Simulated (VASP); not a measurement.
Set up this calculation in VASP 6.6.1, as the native input.

| Quantity | Value |
| --- | --- |
| Task | single point |
| Functional | r2SCAN |
| Potentials or basis | VASP PAW PBE potentials, release 64 (Zn) |
| Cutoff | 550 eV |
| k mesh | 14 × 14 × 14 |
| Occupations | fermi-dirac, width 0.1 eV |
| Spin | non-collinear spin, zero start, spin-orbit coupling |
| Starting moments | [[0.0, 0.0, 0.0]] μB |
| Dipole correction | no |
| Further INCAR settings | ALGO = Normal; EDIFF = 1e-06; NBANDS = 23 |

The system is Zn.

```
CELL_PARAMETERS angstrom
0.00000 1.92899 1.92899
1.92899 0.00000 1.92899
1.92899 1.92899 0.00000
ATOMIC_POSITIONS crystal
Zn 0.00000 0.00000 0.00000
```

This isn't the form of Zn at room conditions, which is hcp.

The input as run:

POSCAR

```
Zn
1.0
    0.0000000000      1.9289940699      1.9289940699
    1.9289940699      0.0000000000      1.9289940699
    1.9289940699      1.9289940699      0.0000000000
Zn
1
Direct
    0.0000000000      0.0000000000      0.0000000000
```

INCAR.step1

```
SYSTEM = Zn
PREC = Accurate
ENCUT = 550
ISMEAR = -1
SIGMA = 0.1
LREAL = .False.
LASPH = .True.
NELM = 200
LNONCOLLINEAR = .True.
MAGMOM = 0 0 0
LSORBIT = .True.
GGA_COMPAT = .False.
NBANDS = 23
GGA = PE
ALGO = Normal
EDIFF = 1E-5
LWAVE = .True.
LCHARG = .False.
```

INCAR.step2

```
SYSTEM = Zn
PREC = Accurate
ENCUT = 550
EDIFF = 1E-6
ISMEAR = -1
SIGMA = 0.1
LREAL = .False.
LASPH = .True.
NELM = 200
ALGO = Normal
ISIF = 2
LWAVE = .False.
LCHARG = .False.
LNONCOLLINEAR = .True.
MAGMOM = 0 0 0
LORBIT = 11
LSORBIT = .True.
GGA_COMPAT = .False.
LORBMOM = .True.
METAGGA = R2SCAN
LMIXTAU = .True.
NBANDS = 23
ISTART = 1
```

KPOINTS

```
Automatic mesh
0
Gamma
  14 14 14
  0 0 0
```

Potentials or basis: VASP PAW PBE potentials, release 64 (Zn).

The run is started by

```console
$ cat potpaw_PBE.64/Zn/POTCAR > POTCAR
$ cp INCAR.step1 INCAR
$ mpirun -np 1 vasp_ncl > vasp.out
$ cp INCAR.step2 INCAR
$ mpirun -np 1 vasp_ncl > vasp.out
```

It gave:

The pressure is 0.4 GPa and the net moment is 0.00 μB per cell. The valence electrons inside the program's atomic spheres are Zn 10.81.

Caveat: the PAW data sets were made with another functional, which shifts forces and pressure a little.

Run time: 6.7 min on 1 thread of Intel Xeon 8259CL (shared host), peak memory 0.25 GiB.
